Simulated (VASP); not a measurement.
# W (Im-3m) in VASP: a series of runs

The runs below take W through single point, with LDA.

Program: VASP 6.6.1. These are calculated values, not measurements. Logs are shortened: lines on timing, memory, paths and dates and some standing lists are left out, and cuts for length are marked.

**1. The cell of the first run**

Symmetry: Im-3m, No. 229, cubic system. The conventional cell has a = 3.135 Å, b = 3.135 Å, c = 3.135 Å, α = 90.00°, β = 90.00°, γ = 90.00°. Within 3.6 Å of W (site symmetry m-3m) lie 14 W at 2.72 to 3.14 Å.

**2. Single point, LDA, non-collinear spin, zero start, spin-orbit coupling**

Input file INCAR:

```
SYSTEM = W
PREC = Accurate ; ENCUT = 500
EDIFF = 1E-6 ; ISMEAR = -1
SIGMA = 0.08 ; LREAL = .False.
LASPH = .True. ; NELM = 200
ALGO = Normal ; ISIF = 2
LWAVE = .False. ; LCHARG = .False.
MAGMOM = 0 0 0 ; LORBIT = 11
LSORBIT = .True. ; GGA_COMPAT = .False.
LORBMOM = .True. ; LMAXMIX = 4
GGA = CA ; NBANDS = 25
```

Input file KPOINTS:

```
regular mesh
0
Gamma
  14 14 14
  0 0 0
```

Input file POSCAR:

```
W
1.0
   -1.5676759602      1.5676759602      1.5676759602
    1.5676759602     -1.5676759602      1.5676759602
    1.5676759602      1.5676759602     -1.5676759602
W
1
Direct
    0.0000000000      0.0000000000      0.0000000000
```

Potentials or basis: VASP PAW LDA potentials, release 64 (W_sv).

On the command line:

```bash
cat potpaw_LDA.64/W_sv/POTCAR > POTCAR
mpirun -np 1 vasp_ncl > vasp.out
```

OUTCAR:

```text
SYSTEM = W
   PREC = Accurate
   ENCUT = 500
   EDIFF = 1E-6
   ISMEAR = -1
   LREAL = .False.
   LASPH = .True.
   NELM = 200
   ISIF = 2
   LORBIT = 11
   LSORBIT = .True.
   GGA = CA

 ion  position               nearest neighbor table
   1  0.000  0.000  0.000-

  LATTYP: Found a body centered cubic cell.
 ALAT       =     3.1353519204

  Lattice vectors:

 A1 = (  -1.5676759602,   1.5676759602,   1.5676759602)
 A2 = (   1.5676759602,  -1.5676759602,   1.5676759602)
 A3 = (   1.5676759602,   1.5676759602,  -1.5676759602)

Analysis of symmetry for initial positions (statically):
=====================================================================
 Subroutine PRICEL returns:
 Original cell was already a primitive cell.

 Routine SETGRP: Setting up the symmetry group for a
 body centered cubic supercell.

 Subroutine GETGRP returns: Found 48 space group operations
 (whereof 48 operations were pure point group operations)
 out of a pool of 48 trial point group operations.

The static configuration has the point symmetry O_h .

Analysis of symmetry for dynamics (positions and initial velocities):
=====================================================================
 Subroutine PRICEL returns:
 Original cell was already a primitive cell.

 Routine SETGRP: Setting up the symmetry group for a
 body centered cubic supercell.

 Subroutine GETGRP returns: Found 48 space group operations
 (whereof 48 operations were pure point group operations)
 out of a pool of 48 trial point group operations.

The dynamic configuration has the point symmetry O_h .

Analysis of structural, dynamic, and magnetic symmetry:
=====================================================================
 Subroutine PRICEL returns:
 Original cell was already a primitive cell.

 Routine SETGRP: Setting up the symmetry group for a
 body centered cubic supercell.

 Subroutine GETGRP returns: Found 48 space group operations
 (whereof 48 operations were pure point group operations)
 out of a pool of 48 trial point group operations.

The overall configuration has the point symmetry O_h .

 Subroutine INISYM returns: Found 48 space group operations
 (whereof 48 operations are pure point group operations),
 and found     1 'primitive' translations

----------------------------------------------------------------------------------------

                                     Primitive cell

  volume of cell :      15.4109

  direct lattice vectors                    reciprocal lattice vectors
    -1.567675960  1.567675960  1.567675960     0.000000000  0.318943463  0.318943463
     1.567675960 -1.567675960  1.567675960     0.318943463  0.000000000  0.318943463
     1.567675960  1.567675960 -1.567675960     0.318943463  0.318943463  0.000000000

  length of vectors
     2.715294413  2.715294413  2.715294413     0.451054171  0.451054171  0.451054171

  position of ions in fractional coordinates (direct lattice)
     0.000000000  0.000000000  0.000000000

  ion indices of the primitive-cell ions
   primitive index   ion index
                 1           1

----------------------------------------------------------------------------------------

 KPOINTS: regular mesh

Automatic generation of k-mesh.
 Grid dimensions read from file:
 generate k-points for:   14   14   14

 Generating k-lattice:

  Cartesian coordinates                     Fractional coordinates (reciprocal lattice)
     0.000000000  0.022781676  0.022781676     0.071428571  0.000000000  0.000000000
     0.022781676  0.000000000  0.022781676     0.000000000  0.071428571  0.000000000
     0.022781676  0.022781676  0.000000000     0.000000000  0.000000000  0.071428571

  Length of vectors
     0.032218155  0.032218155  0.032218155

  Shift w.r.t. Gamma in fractional coordinates (k-lattice)
     0.000000000  0.000000000  0.000000000

 Subroutine IBZKPT returns following result:
 ===========================================

 Found    104 irreducible k-points:

 Following reciprocal coordinates:
[... 44 lines left out ...]
   EDIFF  = 0.1E-05   stopping-criterion for ELM
   LREAL  =      F    real-space projection
   EDIFFG = 0.1E-04   stopping-criterion for IOM
   NSW    =      0    number of steps for IOM
   IBRION =     -1    ionic relax: 0-MD 1-quasi-New 2-CG
   NFREE  =      0    steps in history (QN), initial steepest desc. (CG)
   ISIF   =      2    stress and relaxation
   ISYM   =      2    0-nonsym 1-usesym 2-fastsym
   POTIM  = 0.5000    time-step for ionic-motion
   TEBEG  =    0.0;   TEEND  =   0.0 temperature during run
   PSTRESS=    0.0 pullay stress
   NELECT =      14.0000    total number of electrons
   NUPDOWN=      -1.0000    fix difference up-down
   EMIN   =  10.00;   EMAX   =-10.00  energy-range for DOS
   EFERMI =   0.00;   METHOD = LEGACY
   ISMEAR =    -1;   SIGMA  =   0.08  broadening in eV -4-tet -1-fermi 0-gaus
   EFERMI_NEDOS =   21; number of points for ismear=-14 and -15
   IALGO  =     38    algorithm
   IMIX   =      4    mixing-type and parameters
     AMIX     =   0.40;   BMIX     =  1.00
     AMIX_MAG =   1.60;   BMIX_MAG =  1.00
  volume/ion in A,a.u.               =      15.41       104.00
  Fermi-wavevector in a.u.,A,eV,Ry     =   1.585530  2.996218 34.203772  2.513906
  Thomas-Fermi vector in A             =   2.684981
   LORBIT       =     11    0 simple, 1 ext, 2 COOP (PROOUT), +10 PAW based schemes
   GGA     = CA    functional components
   LHFCALC =     F    Hartree Fock is set to
   AEXX    =    0.0000 exact exchange contribution
   IVDW    =     0    specifies the selected vdW correction
   LEPSILON=     F    determine dielectric tensor
   LRPA    =     F    only Hartree local field effects (RPA)
  energy-cutoff  :      500.00
  volume of cell :       15.41
 maximum number of plane-waves:       820
   NGX =  9   NGY =  9   NGZ =  9

 number of electron      14.0000000 magnetization       0.0000000      0.0000000      0.0000000

 number of electron      14.0000004 magnetization      -0.0000000     -0.0000000     -0.0000000

 number of electron      14.0000004 magnetization      -0.0000000     -0.0000000      0.0000000

 number of electron      14.0000004 magnetization       0.0000000      0.0000000     -0.0000000

 Free energy of the ion-electron system (eV)
  ---------------------------------------------------
  ext. energy  EPLUGINS =         0.00000000
  ---------------------------------------------------
  free energy    TOTEN  =       -14.93728208 eV

  energy without entropy =      -14.92457702  energy(sigma->0) =      -14.93092955

 E-fermi :  11.8195     XC(G=0): -13.9866

 val. band max:       11.7780699498   @ k =  -0.4286   0.5000   0.2857
 cond. band min:      11.8895318157   @ k =  -0.2857   0.2857   0.1429
 fundamental gap:      0.1114618659
 Fermi energy:        11.8195110184

 k-point     1 :       0.0000    0.0000    0.0000
  band No.  band energies     occupation
      1     -61.9836      1.00000
      2     -61.9836      1.00000
      3     -31.8688      1.00000
      4     -31.8688      1.00000
      5     -22.8300      1.00000
      6     -22.8300      1.00000
[... 661 lines left out ...]
     24      24.4829      0.00000
     25      29.3553      0.00000

 [... further k-points ...]

------------------------ aborting loop because EDIFF is reached ----------------------------------------

  FORCE on cell =-STRESS in cart. coord.  units (eV):
  Direction    XX          YY          ZZ          XY          YZ          ZX
  --------------------------------------------------------------------------------------
  -------------------------------------------------------------------------------------
  Total        0.2645356      0.2645356      0.2645356      0.0000000     -0.0000000      0.0000000
  in kB       27.5020975     27.5020975     27.5020975      0.0000000     -0.0000000      0.0000000
  external PRESSURE =      27.5020975 kB  Pullay stress =       0.0000000 kB

 VOLUME and BASIS-vectors are now :
 -----------------------------------------------------------------------------
  energy-cutoff  :      500.00
  volume of cell :       15.41
      direct lattice vectors                 reciprocal lattice vectors
    -1.567675960  1.567675960  1.567675960     0.000000000  0.318943463  0.318943463
     1.567675960 -1.567675960  1.567675960     0.318943463  0.000000000  0.318943463
     1.567675960  1.567675960 -1.567675960     0.318943463  0.318943463  0.000000000

 POSITION                                       TOTAL-FORCE (eV/Angst)
 -----------------------------------------------------------------------------------
      0.00000      0.00000      0.00000        -0.000000      0.000000     -0.000000
 -----------------------------------------------------------------------------------
    total drift:                                0.000000     -0.000000     -0.000000

  FREE ENERGIE OF THE ION-ELECTRON SYSTEM (eV)
  ---------------------------------------------------
  free  energy   TOTEN  =       -14.9372820842 eV

  energy  without entropy=      -14.9245770231  energy(sigma->0) =      -14.93092955

 orbital moment (x)

 # of ion     p       d       tot
 ----------------------------------------
  1         0.000   0.000   0.000
 ----------------------------------------
            0.000   0.000   0.000

 orbital moment (y)

 # of ion     p       d       tot
 ----------------------------------------
  1         0.000   0.000   0.000
 ----------------------------------------
            0.000   0.000   0.000

 orbital moment (z)

 # of ion     p       d       tot
 ----------------------------------------
  1         0.000   0.000   0.000
 ----------------------------------------
            0.000   0.000   0.000

 Spin-Orbit-Coupling matrix elements

 Ion:    1  E_soc:     -1.6552511
 l=   1
     0.0000000    -0.2328608    -0.2328608
    -0.2328608     0.0000000    -0.2328608
    -0.2328608    -0.2328608     0.0000000
 l=   2
     0.0000000    -0.0112538     0.0000000    -0.0112538    -0.0317605
    -0.0112538     0.0000000    -0.0238204    -0.0112538    -0.0079401
     0.0000000    -0.0238204     0.0000000    -0.0238204     0.0000000
    -0.0112538    -0.0112538    -0.0238204     0.0000000    -0.0079401
    -0.0317605    -0.0079401     0.0000000    -0.0079401     0.0000000
 l=   3
     0.0000000     0.0000000     0.0000000     0.0000000     0.0000000     0.0000000     0.0000000
     0.0000000     0.0000000     0.0000000     0.0000000     0.0000000     0.0000000     0.0000000
     0.0000000     0.0000000     0.0000000     0.0000000     0.0000000     0.0000000     0.0000000
     0.0000000     0.0000000     0.0000000     0.0000000     0.0000000     0.0000000     0.0000000
     0.0000000     0.0000000     0.0000000     0.0000000     0.0000000     0.0000000     0.0000000
     0.0000000     0.0000000     0.0000000     0.0000000     0.0000000     0.0000000     0.0000000
     0.0000000     0.0000000     0.0000000     0.0000000     0.0000000     0.0000000     0.0000000

 total charge

# of ion       s       p       d       tot
------------------------------------------
    1        2.413   6.351   3.443  12.208

 magnetization (x)

# of ion       s       p       d       tot
------------------------------------------
    1        0.000  -0.000   0.000  -0.000

 magnetization (y)

# of ion       s       p       d       tot
------------------------------------------
    1        0.000  -0.000   0.000  -0.000

 magnetization (z)

# of ion       s       p       d       tot
------------------------------------------
    1        0.000  -0.000   0.000  -0.000
```

It took 60 s on 1 thread of Intel Xeon 8481C, shared host; peak memory 0.18 GiB.

What came out:

```
Free energy                                           : -14.9373 eV
Pressure                                              : 2.8 GPa
Net moment                                            : 0.00 μB per cell
Valence electrons inside the program's atomic spheres : W 12.21
```

Moments on the atoms (μB; x, y, z):
```
W   0.00 0.00 0.00
```

**3. Single point, LDA**

Input file INCAR:

```
PREC = Accurate ; ENCUT = 500
EDIFF = 1E-6 ; ISMEAR = -1
SIGMA = 0.08 ; LREAL = False
LASPH = True ; NELM = 120
ALGO = Normal ; ISIF = 2
LWAVE = False ; LCHARG = True
GGA = CA ; LELF = True
LVHAR = True ; NBANDS = 13
GGA_COMPAT = False
```

Input file KPOINTS:

```
regular mesh
0
Gamma
  14 14 14
```

POSCAR is that of step 2.

Potentials or basis: VASP PAW LDA potentials, release 64 (W_sv).

On the command line:

```bash
cat potpaw_LDA.64/W_sv/POTCAR > POTCAR
mpirun -np 1 vasp_std > vasp.out
```

Wall time 13 s (1 thread of Intel Xeon 8481C, shared host); peak memory 0.13 GiB.

The run converged. Its results:

```yaml
Free_energy: -14.1031 eV
Pressure: 1.9 GPa
Band_gap_on_the_k_mesh: zero (bands 7 and 8 overlap by 6.66 eV)
```

Levels at points of the mesh, in eV from the Fermi level:
```csv
k point,band 5,band 6,band 7,band 8,band 9,band 10
"(0.00, 0.00, 0.00)",-9.81,-1.43,-1.43,-1.43,2.14,2.14
"(0.50, 0.00, 0.00)",-6.56,-3.84,0.82,2.06,3.06,6.28
"(0.50, 0.50, 0.50)",-6.20,-6.20,5.24,5.24,5.24,8.47
```

Caveat: spin-orbit coupling is left out, which moves the levels of the heavy elements.

The gap in the log of VASP goes by the Fermi energy; the results here count the filled bands.